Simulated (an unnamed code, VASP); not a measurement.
**Ta2N: VASP beside the unnamed code**

File INCAR:

```
SYSTEM = Ta2N
PREC     = Accurate       ! precision mode
ENCUT    = 700            ! plane-wave cutoff, eV
EDIFF    = 1E-6           ! SCF threshold, eV
ISMEAR   = 0              ! smearing method
SIGMA    = 0.15           ! smearing width, eV
LREAL    = .False.        ! projectors in reciprocal space
LASPH    = .True.         ! aspherical terms in the spheres
NELM     = 120            ! most SCF steps
ALGO     = Normal         ! electronic algorithm
ISIF     = 2              ! what is computed and relaxed
LWAVE    = .False.        ! write WAVECAR
LCHARG   = .False.        ! write CHGCAR
GGA      = PS             ! functional
NBANDS   = 22             ! bands
GGA_COMPAT= .False.
```

Contents of KPOINTS:

```
Automatic mesh
0
Gamma
  18 18 10
  0 0 0
```

POSCAR

```
Ta2N
1.0
    3.0546855479      0.0000000000      0.0000000000
   -1.5273427740      2.6454352851      0.0000000000
    0.0000000000      0.0000000000      4.5068830574
Ta N
2 1
Direct
    0.6666666667      0.3333333333      0.7463700642
    0.3333333333      0.6666666667      0.2536299358
    0.0000000000      0.0000000000      0.0000000000
```

Input for the unnamed code:

```yaml
crystal:
  lattice:
    - [3.0546855479, 0.0, 0.0]
    - [-1.527342774, 2.6454352851, 0.0]
    - [0.0, 0.0, 4.5068830574]
  atoms:
    - { symbol: Ta, position: [0.6666666667, 0.3333333333, 0.7463700642] }
    - { symbol: Ta, position: [0.3333333333, 0.6666666667, 0.2536299358] }
    - { symbol: "N", position: [0.0, 0.0, 0.0] }
basis:
  ecutwfc: 520.0
kpoints:
  mp_grid: { grid: [18, 18, 10] }
hamiltonian:
  xc: pbesol
  pseudopotentials: { kind: paw, paw: { folder: soft_1 } }
scf:
  occupations: { method: gaussian, width: 0.15 }
output:
  forces: true
  stress: true
  eigenvalues: true
```

Alike in both runs: task single point; functional PBEsol; k mesh 18 × 18 × 10; occupations gaussian, width 0.15 eV; no spin polarisation.

|  | VASP | unnamed code |
| --- | --- | --- |
| version | VASP 6.6.1 | unnamed code |
| potentials or method | VASP PAW PBE potentials, release 64 (Ta_sv_GW, N) | scalar-relativistic, plane waves, PAW |
| plane-wave cutoff (eV) | 700 | 520 |
| valence electrons in the cell | 31 | 31 |

The unnamed code gave:

- gap on the k mesh at the Fermi level (eV): none
- rms of the force components (eV/Å): 0.043

Q: Estimate VASP's values.

A: gap on the k mesh at the Fermi level (eV): none; rms of the force components (eV/Å): 0.070.

VASP's potentials were made for PBE, not for PBEsol, and the unnamed code warns of the same on its side. Atom by atom the forces differ by 0.027 eV/Å (rms over components). A gap of «none» marks a metal or a gap that the smearing closes.

Spin-orbit coupling is off throughout.

Cost of the runs:

|  | VASP | unnamed code |
| --- | --- | --- |
| wall time | not given | 4.1 s |
| run on | 1 core | 2 threads |
| processor | Intel Xeon Platinum 8259CL (Skylake/Cascade Lake) | Intel Xeon 6975P-C (Granite Rapids) |
| launch command | `mpirun -np 1 vasp_std > vasp.out` | `dft run input.yaml --threads 2 --pin off --max-ram 4096MiB --backend cpu --events-out ev --progress --plain --runs-dir out` |

Each run was timed once on a shared host, so it is rough. A run may also have computed things that aren't shown. The unnamed code was a development build.
